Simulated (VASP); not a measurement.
# TaN (P-6m2) in VASP: single point with PBEsol

Aim: the single point of TaN with PBEsol.

Everything below comes from runs of VASP 6.6.1. Logs are shortened: lines on timing, memory, paths and dates and some standing lists are left out, and cuts for length are marked.

**1. The cell of the first run**

It takes space group P-6m2 (No. 187, hexagonal). The conventional cell has a = 3.165 Å, b = 3.165 Å, c = 2.484 Å, α = 90.00°, β = 90.00°, γ = 120.00°. Within 2.9 Å of Ta (site symmetry -6m2) lie 6 N at 2.21 Å and 2 Ta at 2.48 Å. Within 2.9 Å of N (site symmetry -6m2) lie 6 Ta at 2.21 Å and 2 N at 2.48 Å.

**2. Single point, PBEsol**

Input file INCAR:

```
PREC     = Accurate       # precision mode
ENCUT    = 700            # plane-wave cutoff, eV
EDIFF    = 1E-6           # SCF threshold, eV
ISMEAR   = 0              # smearing method
SIGMA    = 0.15           # smearing width, eV
LREAL    = F              # projectors in reciprocal space
LASPH    = T              # aspherical terms in the spheres
NELM     = 120            # most SCF steps
ALGO     = Normal         # electronic algorithm
ISIF     = 2              # what is computed and relaxed
LWAVE    = F              # write WAVECAR
LCHARG   = T              # write CHGCAR
GGA      = PS             # functional
LELF     = T              # ELF
LVHAR    = T            
NBANDS   = 16             # bands
GGA_COMPAT= F
```

Input file KPOINTS:

```
Automatic mesh
0
Gamma
  24 24 18
```

Input file POSCAR:

```
TaN
1.0
    3.1648633299      0.0000000000      0.0000000000
   -1.5824316650      2.7408520432      0.0000000000
    0.0000000000      0.0000000000      2.4844940845
Ta N
1 1
Direct
    0.3333333333      0.6666666667      0.5000000000
    0.0000000000      0.0000000000      0.0000000000
```

Potentials or basis: VASP PAW PBE potentials, release 64 (Ta_sv_GW, N).

Launch:

```
$ cat potpaw_PBE.64/Ta_sv_GW/POTCAR potpaw_PBE.64/N/POTCAR > POTCAR
$ mpirun -np 1 vasp_std > vasp.out
```

OUTCAR:

```text
PREC = Accurate
   ENCUT = 700
   EDIFF = 1E-6
   ISMEAR = 0
   LREAL = F
   LASPH = T
   NELM = 120
   ISIF = 2
   GGA = PS

 ion  position               nearest neighbor table
   1  0.333  0.667  0.500-   2 2.21   2 2.21   2 2.21   2 2.21   2 2.21   2 2.21
   2  0.000  0.000  0.000-   1 2.21   1 2.21   1 2.21   1 2.21   1 2.21   1 2.21

  LATTYP: Found a hexagonal cell.
 ALAT       =     3.1648633299
 C/A-ratio  =     0.7850241308

  Lattice vectors:

 A1 = (   3.1648633299,   0.0000000000,   0.0000000000)
 A2 = (  -1.5824316650,   2.7408520432,   0.0000000000)
 A3 = (   0.0000000000,   0.0000000000,   2.4844940845)

Analysis of symmetry for initial positions (statically):
=====================================================================
 Subroutine PRICEL returns:
 Original cell was already a primitive cell.

 Routine SETGRP: Setting up the symmetry group for a
 hexagonal supercell.

 Subroutine GETGRP returns: Found 12 space group operations
 (whereof 12 operations were pure point group operations)
 out of a pool of 24 trial point group operations.

The static configuration has the point symmetry D_3h.

Analysis of symmetry for dynamics (positions and initial velocities):
=====================================================================
 Subroutine PRICEL returns:
 Original cell was already a primitive cell.

 Routine SETGRP: Setting up the symmetry group for a
 hexagonal supercell.

 Subroutine GETGRP returns: Found 12 space group operations
 (whereof 12 operations were pure point group operations)
 out of a pool of 24 trial point group operations.

The dynamic configuration has the point symmetry D_3h.

 Subroutine INISYM returns: Found 12 space group operations
 (whereof 12 operations are pure point group operations),
 and found     1 'primitive' translations

----------------------------------------------------------------------------------------

                                     Primitive cell

  volume of cell :      21.5516

  direct lattice vectors                    reciprocal lattice vectors
     3.164863330  0.000000000  0.000000000     0.315969410  0.182425024  0.000000000
    -1.582431665  2.740852043  0.000000000     0.000000000  0.364850048  0.000000000
     0.000000000  0.000000000  2.484494085     0.000000000  0.000000000  0.402496430

  length of vectors
[... 81 lines left out ...]
   NELM   =    120;   NELMIN=  2; NELMDL= -5     # of ELM steps
   EDIFF  = 0.1E-05   stopping-criterion for ELM
   LREAL  =      F    real-space projection
   EDIFFG = 0.1E-04   stopping-criterion for IOM
   NSW    =      0    number of steps for IOM
   IBRION =     -1    ionic relax: 0-MD 1-quasi-New 2-CG
   NFREE  =      0    steps in history (QN), initial steepest desc. (CG)
   ISIF   =      2    stress and relaxation
   ISYM   =      2    0-nonsym 1-usesym 2-fastsym
   POTIM  = 0.5000    time-step for ionic-motion
   TEBEG  =    0.0;   TEEND  =   0.0 temperature during run
   PSTRESS=    0.0 pullay stress
   NELECT =      18.0000    total number of electrons
   NUPDOWN=      -1.0000    fix difference up-down
   EMIN   =  10.00;   EMAX   =-10.00  energy-range for DOS
   EFERMI =   0.00;   METHOD = LEGACY
   ISMEAR =     0;   SIGMA  =   0.15  broadening in eV -4-tet -1-fermi 0-gaus
   EFERMI_NEDOS =   21; number of points for ismear=-14 and -15
   IALGO  =     38    algorithm
   IMIX   =      4    mixing-type and parameters
     AMIX     =   0.40;   BMIX     =  1.00
     AMIX_MAG =   1.60;   BMIX_MAG =  1.00
  volume/ion in A,a.u.               =      10.78        72.72
  Fermi-wavevector in a.u.,A,eV,Ry     =   1.541722  2.913433 32.339793  2.376908
  Thomas-Fermi vector in A             =   2.647628
   LORBIT       =      0    0 simple, 1 ext, 2 COOP (PROOUT), +10 PAW based schemes
   GGA     = PS    functional components
   LHFCALC =     F    Hartree Fock is set to
   AEXX    =    0.0000 exact exchange contribution
   IVDW    =     0    specifies the selected vdW correction
   LEPSILON=     F    determine dielectric tensor
   LRPA    =     F    only Hartree local field effects (RPA)
 non-spin polarized calculation
 Gauss-broadening in eV      SIGMA  =   0.15
  energy-cutoff  :      700.00
  volume of cell :       21.55
 maximum number of plane-waves:       924
 NGX is ok and might be reduce to    28

 number of electron      18.0000000 magnetization

 Free energy of the ion-electron system (eV)
  ---------------------------------------------------
  ext. energy  EPLUGINS =         0.00000000
  ---------------------------------------------------
  free energy    TOTEN  =       -24.82412715 eV

  energy without entropy =      -24.81607468  energy(sigma->0) =      -24.82010091

 E-fermi :  12.4761     XC(G=0): -13.7981

 val. band max:       12.4715480007   @ k =   0.4167   0.0417   0.4444
 cond. band min:      12.4767982984   @ k =   0.0417   0.0000   0.5000
 fundamental gap:      0.0052502978
 Fermi energy:        12.4760716215

 k-point     1 :       0.0000    0.0000    0.0000
  band No.  band energies     occupation
      1     -56.1882      2.00000
      2     -22.5048      2.00000
      3     -22.5048      2.00000
      4     -21.5157      2.00000
      5      -5.5175      2.00000
      6       6.2569      2.00000
[... 433 lines left out ...]
      3     -22.6478      2.00000
      4     -21.4621      2.00000
      5      -3.6857      2.00000
      6       3.9505      2.00000
[... 8 lines left out ...]
     15      22.8007      0.00000
     16      27.5980      0.00000

 [... further k-points ...]

------------------------ aborting loop because EDIFF is reached ----------------------------------------

  FORCE on cell =-STRESS in cart. coord.  units (eV):
  Direction    XX          YY          ZZ          XY          YZ          ZX
  --------------------------------------------------------------------------------------
  -------------------------------------------------------------------------------------
  Total       -5.0547107     -5.0547107     15.8434193      0.0000000      0.0000000      0.0000000
  in kB     -375.7754197   -375.7754197   1177.8255737      0.0000000      0.0000000      0.0000000
  external PRESSURE =     142.0915781 kB  Pullay stress =       0.0000000 kB

 VOLUME and BASIS-vectors are now :
 -----------------------------------------------------------------------------
  energy-cutoff  :      700.00
  volume of cell :       21.55
      direct lattice vectors                 reciprocal lattice vectors
     3.164863330  0.000000000  0.000000000     0.315969410  0.182425024  0.000000000
    -1.582431665  2.740852043  0.000000000     0.000000000  0.364850048  0.000000000
     0.000000000  0.000000000  2.484494085     0.000000000  0.000000000  0.402496430

 POSITION                                       TOTAL-FORCE (eV/Angst)
 -----------------------------------------------------------------------------------
     -0.00000      1.82723      1.24225        -0.000000      0.000000      0.000000
      0.00000      0.00000      0.00000         0.000000      0.000000      0.000000
 -----------------------------------------------------------------------------------
    total drift:                                0.000000     -0.000000     -0.000000

  FREE ENERGIE OF THE ION-ELECTRON SYSTEM (eV)
  ---------------------------------------------------
  free  energy   TOTEN  =       -24.8241271456 eV

  energy  without entropy=      -24.8160746830  energy(sigma->0) =      -24.82010091
```

OSZICAR:

```text
N       E                     dE             d eps       ncg     rms          rms(c)
DAV:   1     0.135798442373E+03    0.13580E+03   -0.13314E+04 19544   0.145E+03
DAV:   2    -0.220468041060E+02   -0.15785E+03   -0.15151E+03 27912   0.374E+02
DAV:   3    -0.281365375908E+02   -0.60897E+01   -0.60775E+01 23816   0.669E+01
DAV:   4    -0.282830161367E+02   -0.14648E+00   -0.14647E+00 28512   0.728E+00
DAV:   5    -0.282855997794E+02   -0.25836E-02   -0.25836E-02 24248   0.659E-01    0.617E+01
DAV:   6    -0.249929270264E+02    0.32927E+01   -0.73082E+00 24712   0.246E+01    0.715E+01
DAV:   7    -0.249125928019E+02    0.80334E-01   -0.50617E-01 20304   0.556E+00    0.361E+01
DAV:   8    -0.248322148749E+02    0.80378E-01   -0.19372E-01 25560   0.355E+00    0.151E+01
DAV:   9    -0.248243295106E+02    0.78854E-02   -0.27098E-02 22416   0.147E+00    0.294E+00
DAV:  10    -0.248241944970E+02    0.13501E-03   -0.14706E-03 22400   0.409E-01    0.130E+00
DAV:  11    -0.248241289180E+02    0.65579E-04   -0.27715E-04 25704   0.171E-01    0.290E-01
DAV:  12    -0.248241274882E+02    0.14297E-05   -0.34614E-05 22944   0.451E-02    0.144E-01
DAV:  13    -0.248241271456E+02    0.34267E-06   -0.20506E-06 18344   0.123E-02
   1 F= -.24824127E+02 E0= -.24820101E+02  d E =-.805246E-02
```

stdout:

```text
POSCAR found type information on POSCAR TaN
 POSCAR found :  2 types and       2 ions
 scaLAPACK will be used
 -----------------------------------------------------------------------------
|                                                                             |
|                                                                             |
|     You enforced a specific xc type in the INCAR file but a different       |
|     I HOPE YOU KNOW WHAT YOU ARE DOING!                                     |
|                                                                             |
 -----------------------------------------------------------------------------

 LDA part: xc-table for (Slater+PW92), standard interpolation
 POSCAR, INCAR and KPOINTS ok, starting setup
 FFT: planning ... GRIDC
 FFT: planning ... GRID_SOFT
 FFT: planning ... GRID
 WAVECAR not read
 entering main loop
```

Run time: 4.9 min. Hardware: 1 thread of Intel Xeon 6975P-C (Granite Rapids), shared host; peak memory 0.46 GiB.

What came out:

```
Free energy            : -24.8241 eV
Pressure               : 14.2 GPa
Band gap on the k mesh : zero (bands 9 and 10 overlap by 1.23 eV)
```

Stress tensor (GPa, compression positive):
```
-37.58   0.00   0.00
  0.00 -37.58   0.00
  0.00   0.00 117.78
```

Levels at points of the mesh, in eV from the Fermi level:
| k point | band 6 | band 7 | band 8 | band 9 | band 10 | band 11 | band 12 | band 13 |
| --- | --- | --- | --- | --- | --- | --- | --- | --- |
| (0.00, 0.00, 0.00) | -6.22 | -6.22 | -4.66 | -1.07 | 0.76 | 4.53 | 4.53 | 5.05 |
| (0.50, 0.00, 0.00) | -8.54 | -4.26 | -4.14 | -2.65 | 1.49 | 3.51 | 4.52 | 6.50 |
| (0.00, 0.00, 0.50) | -9.25 | -5.32 | -5.32 | 0.09 | 0.09 | 1.51 | 1.51 | 4.39 |
| (0.50, 0.00, 0.50) | -7.60 | -6.97 | -5.92 | 0.27 | 3.08 | 4.09 | 5.56 | 5.99 |

Caveat: the stress differs along the axes, from -38 to 118 GPa; the PAW data sets were made with another functional, which shifts forces and pressure a little; spin-orbit coupling is left out, which moves the levels of the heavy elements.
